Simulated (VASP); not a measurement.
# PbS (Fm-3m) in VASP: notebook, part 2 of 2

VASP 6.6.1. Earlier steps stand in the parts before.

## (3) Single point, PBE

Contents of INCAR:

```
SYSTEM = PbS
ALGO     = Normal         ! electronic algorithm
EDIFF    = 1E-6           ! SCF threshold, eV
ENCUT    = 500            ! plane-wave cutoff, eV
GGA      = PE             ! functional
GGA_COMPAT= .False.      
ISIF     = 2              ! what is computed and relaxed
ISMEAR   = 0              ! smearing method
LASPH    = .True.         ! aspherical terms in the spheres
LCHARG   = .True.         ! write CHGCAR
LELF     = .True.         ! ELF
LREAL    = .False.        ! projectors in reciprocal space
LVHAR    = .True.       
LWAVE    = .False.        ! write WAVECAR
NBANDS   = 28             ! bands
NELM     = 120            ! most SCF steps
PREC     = Accurate       ! precision mode
SIGMA    = 0.02           ! smearing width, eV
```

Contents of KPOINTS:

```
k-points
0
Gamma
  8 8 6
  0 0 0
```

Contents of POSCAR:

```
PbS
1.0
    4.2490181373      0.0000000000      0.0000000000
    0.0000000000      4.2490181373      0.0000000000
    0.0000000000      0.0000000000      6.0090190766
Pb S
2 2
Direct
    0.0000000000      0.0000000000      0.0000000000
    0.5000000000      0.5000000000      0.5000000000
    0.5000000000      0.5000000000      0.0000000000
    0.0000000000      0.0000000000      0.5000000000
```

Potentials or basis: VASP PAW PBE potentials, release 64 (Pb_d, S).

On the command line:

```console
$ cat potpaw_PBE.64/Pb_d/POTCAR potpaw_PBE.64/S/POTCAR > POTCAR
$ mpirun -np 1 vasp_std > vasp.out
```

OUTCAR:

```text
SYSTEM = PbS
   EDIFF = 1E-6
   ENCUT = 500
   GGA = PE
   ISIF = 2
   ISMEAR = 0
   LASPH = .True.
   LREAL = .False.
   NELM = 120
   PREC = Accurate

 ion  position               nearest neighbor table
   1  0.000  0.000  0.000-   3 3.00   3 3.00   3 3.00   3 3.00   4 3.00   4 3.00
   2  0.500  0.500  0.500-   4 3.00   4 3.00   4 3.00   4 3.00   3 3.00   3 3.00
   3  0.500  0.500  0.000-   1 3.00   1 3.00   1 3.00   1 3.00   2 3.00   2 3.00
   4  0.000  0.000  0.500-   2 3.00   2 3.00   2 3.00   2 3.00   1 3.00   1 3.00

  LATTYP: Found a simple tetragonal cell.
 ALAT       =     4.2490181373
 C/A-ratio  =     1.4142135624

  Lattice vectors:

 A1 = (   4.2490181373,   0.0000000000,   0.0000000000)
 A2 = (   0.0000000000,   4.2490181373,   0.0000000000)
 A3 = (   0.0000000000,   0.0000000000,   6.0090190766)

Analysis of symmetry for initial positions (statically):
=====================================================================
 Subroutine PRICEL returns following result:

  LATTYP: Found a face centered cubic cell.
 ALAT       =     6.0090190766

  Lattice vectors:

 A1 = (  -2.1245090686,  -2.1245090686,  -3.0045095383)
 A2 = (   2.1245090687,  -2.1245090687,  -3.0045095383)
 A3 = (   0.0000000000,  -4.2490181373,   0.0000000000)

   2 primitive cells build up your supercell.

 Routine SETGRP: Setting up the symmetry group for a
 simple tetragonal supercell.

 Subroutine GETGRP returns: Found 16 space group operations
 (whereof 16 operations were pure point group operations)
 out of a pool of 16 trial point group operations.

The static configuration has the point symmetry D_4h.

Analysis of symmetry for dynamics (positions and initial velocities):
=====================================================================
 Subroutine PRICEL returns following result:

  LATTYP: Found a face centered cubic cell.
 ALAT       =     6.0090190766

  Lattice vectors:

 A1 = (  -2.1245090686,  -2.1245090686,  -3.0045095383)
 A2 = (   2.1245090687,  -2.1245090687,  -3.0045095383)
 A3 = (   0.0000000000,  -4.2490181373,   0.0000000000)

   2 primitive cells build up your supercell.

 Routine SETGRP: Setting up the symmetry group for a
 simple tetragonal supercell.

 Subroutine GETGRP returns: Found 16 space group operations
 (whereof 16 operations were pure point group operations)
 out of a pool of 16 trial point group operations.

The dynamic configuration has the point symmetry D_4h.

 Subroutine INISYM returns: Found 16 space group operations
 (whereof 16 operations are pure point group operations),
 and found     2 'primitive' translations

----------------------------------------------------------------------------------------

                                     Primitive cell

  volume of cell :      54.2439

  direct lattice vectors                    reciprocal lattice vectors
    -2.124509069 -2.124509069 -3.004509538    -0.235348489  0.000000000 -0.166416513
     2.124509069 -2.124509069 -3.004509538     0.235348489  0.000000000 -0.166416513
     0.000000000 -4.249018137  0.000000000    -0.000000000 -0.235348489  0.166416513

[... 24 lines left out ...]
     0.000000000  0.029418561  0.000000000     0.000000000  0.125000000  0.000000000
     0.000000000  0.000000000  0.027736085     0.000000000  0.000000000  0.166666667

  Length of vectors
     0.029418561  0.029418561  0.027736085

  Shift w.r.t. Gamma in fractional coordinates (k-lattice)
     0.000000000  0.000000000  0.000000000

 Subroutine IBZKPT returns following result:
 ===========================================

 Found     60 irreducible k-points:

 Following reciprocal coordinates:
            Coordinates               Weight
  0.000000  0.000000  0.000000      1.000000
  0.125000  0.000000  0.000000      4.000000
  0.250000  0.000000  0.000000      4.000000
  0.375000  0.000000  0.000000      4.000000
  0.500000  0.000000  0.000000      2.000000
  0.125000  0.125000  0.000000      4.000000
[... 16 lines left out ...]
  0.375000  0.125000  0.166667     16.000000
  0.500000  0.125000  0.166667      8.000000
 [... further k-points ...]
   k-points           NKPTS =     60   k-points in BZ     NKDIM =     60   number of bands    NBANDS=     28
   number of dos      NEDOS =    301   number of ions     NIONS =      4
   total plane-waves  NPLWV =  49152
   dimension x,y,z NGX =    32 NGY =   32 NGZ =   48
   dimension x,y,z NGXF=    64 NGYF=   64 NGZF=   96
   ions per type =               2   2
   NGX,Y,Z   is equivalent  to a cutoff of  12.52, 12.52, 13.28 a.u.
   NGXF,Y,Z  is equivalent  to a cutoff of  25.04, 25.04, 26.56 a.u.
 SYSTEM =  PbS
   PREC   = accura    normal or accurate (medium, high low for compatibility)
   ISTART =      0    job   : 0-new  1-cont  2-samecut
   ICHARG =      2    charge: 1-file 2-atom 10-const
   ISPIN  =      1    spin polarized calculation?
   LNONCOLLINEAR =      F non collinear calculations
   LSORBIT =      F    spin-orbit coupling
   LASPH  =      T    aspherical Exc in radial PAW
   ENCUT  =  500.0 eV  36.75 Ry    6.06 a.u.   7.75  7.75 10.96*2*pi/ulx,y,z
   NELM   =    120;   NELMIN=  2; NELMDL= -5     # of ELM steps
   EDIFF  = 0.1E-05   stopping-criterion for ELM
   LREAL  =      F    real-space projection
[... 7 lines left out ...]
   TEBEG  =    0.0;   TEEND  =   0.0 temperature during run
   PSTRESS=    0.0 pullay stress
   NELECT =      40.0000    total number of electrons
   NUPDOWN=      -1.0000    fix difference up-down
   EMIN   =  10.00;   EMAX   =-10.00  energy-range for DOS
   EFERMI =   0.00;   METHOD = LEGACY
   ISMEAR =     0;   SIGMA  =   0.02  broadening in eV -4-tet -1-fermi 0-gaus
   EFERMI_NEDOS =   21; number of points for ismear=-14 and -15
   IALGO  =     38    algorithm
   IMIX   =      4    mixing-type and parameters
     AMIX     =   0.40;   BMIX     =  1.00
     AMIX_MAG =   1.60;   BMIX_MAG =  1.00
  volume/ion in A,a.u.               =      27.12       183.03
  Fermi-wavevector in a.u.,A,eV,Ry     =   1.173909  2.218367 18.749689  1.378063
  Thomas-Fermi vector in A             =   2.310315
   LORBIT       =      0    0 simple, 1 ext, 2 COOP (PROOUT), +10 PAW based schemes
   GGA     = PE    functional components
   LHFCALC =     F    Hartree Fock is set to
   AEXX    =    0.0000 exact exchange contribution
   IVDW    =     0    specifies the selected vdW correction
   LEPSILON=     F    determine dielectric tensor
   LRPA    =     F    only Hartree local field effects (RPA)
 non-spin polarized calculation
 Gauss-broadening in eV      SIGMA  =   0.02
  energy-cutoff  :      500.00
  volume of cell :      108.49
 maximum number of plane-waves:      2774
 NGX is ok and might be reduce to    32

 number of electron      40.0000011 magnetization

 Free energy of the ion-electron system (eV)
  ---------------------------------------------------
  ext. energy  EPLUGINS =         0.00000000
  ---------------------------------------------------
  free energy    TOTEN  =       -17.53883665 eV

  energy without entropy =      -17.53883665  energy(sigma->0) =      -17.53883665

 E-fermi :   5.4066     XC(G=0):  -9.5002

 val. band max:        5.2810635386   @ k =   0.5000   0.0000   0.5000
 cond. band min:       5.7798269768   @ k =   0.5000   0.0000   0.5000
 fundamental gap:      0.4987634383
 Fermi energy:         5.4065984332

 k-point     1 :       0.0000    0.0000    0.0000
  band No.  band energies     occupation
      1     -11.5552      2.00000
      2     -11.4687      2.00000
      3     -11.4474      2.00000
      4     -11.4474      2.00000
      5     -11.4473      2.00000
      6     -11.4301      2.00000
[... 733 lines left out ...]
     27      12.4083      0.00000
     28      12.4083      0.00000

 [... further k-points ...]

------------------------ aborting loop because EDIFF is reached ----------------------------------------

  FORCE on cell =-STRESS in cart. coord.  units (eV):
  Direction    XX          YY          ZZ          XY          YZ          ZX
  --------------------------------------------------------------------------------------
  -------------------------------------------------------------------------------------
  Total       -0.0499197     -0.0499197     -0.0318206      0.0000000     -0.0000000      0.0000000
  in kB       -0.7372283     -0.7372283     -0.4699356      0.0000000     -0.0000000      0.0000000
  external PRESSURE =      -0.6481307 kB  Pullay stress =       0.0000000 kB

 VOLUME and BASIS-vectors are now :
 -----------------------------------------------------------------------------
  energy-cutoff  :      500.00
  volume of cell :      108.49
      direct lattice vectors                 reciprocal lattice vectors
     4.249018137  0.000000000  0.000000000     0.235348489  0.000000000  0.000000000
     0.000000000  4.249018137  0.000000000     0.000000000  0.235348489  0.000000000
     0.000000000  0.000000000  6.009019077     0.000000000  0.000000000  0.166416513

 POSITION                                       TOTAL-FORCE (eV/Angst)
 -----------------------------------------------------------------------------------
      0.00000      0.00000      0.00000         0.000000     -0.000000     -0.000000
      2.12451      2.12451      3.00451        -0.000000      0.000000     -0.000000
      2.12451      2.12451      0.00000        -0.000000     -0.000000      0.000000
      0.00000      0.00000      3.00451         0.000000     -0.000000      0.000000
 -----------------------------------------------------------------------------------
    total drift:                                0.000000      0.000000     -0.000000

  FREE ENERGIE OF THE ION-ELECTRON SYSTEM (eV)
  ---------------------------------------------------
  free  energy   TOTEN  =       -17.5388366458 eV

  energy  without entropy=      -17.5388366458  energy(sigma->0) =      -17.53883665
```

Run time: 2.1 min. Hardware: 1 thread of Intel Xeon (Emerald Rapids), shared host; peak memory 0.3 GiB.

What came out:

* Free energy: -17.5388 eV
* Pressure: -0.1 GPa
* Band gap on the k mesh: 0.50 eV

Levels at points of the mesh, in eV from the valence-band top:
| k point | band 17 | band 18 | band 19 | band 20 | band 21 | band 22 | band 23 | band 24 |
| --- | --- | --- | --- | --- | --- | --- | --- | --- |
| (0.00, 0.00, 0.00) | -3.15 | -1.94 | -1.94 | -1.94 | 4.07 | 5.13 | 5.13 | 5.13 |
| (0.50, 0.00, 0.00) | -1.69 | -1.69 | -0.72 | -0.72 | 1.51 | 1.51 | 2.52 | 2.52 |
| (0.50, 0.50, 0.00) | -3.15 | -3.15 | -3.15 | -3.15 | 4.07 | 4.07 | 5.48 | 5.48 |
| (0.00, 0.00, 0.50) | -2.57 | -2.57 | -1.57 | -1.57 | 2.47 | 2.47 | 4.89 | 4.89 |
| (0.50, 0.00, 0.50) | -1.58 | -1.58 | 0.00 | 0.00 | 0.50 | 0.50 | 2.08 | 2.08 |
| (0.50, 0.50, 0.50) | -4.09 | -4.09 | -0.91 | -0.91 | 2.25 | 2.25 | 4.69 | 4.69 |

Caveat: spin-orbit coupling is left out, which moves the levels of the heavy elements. A k mesh can miss the band edges.
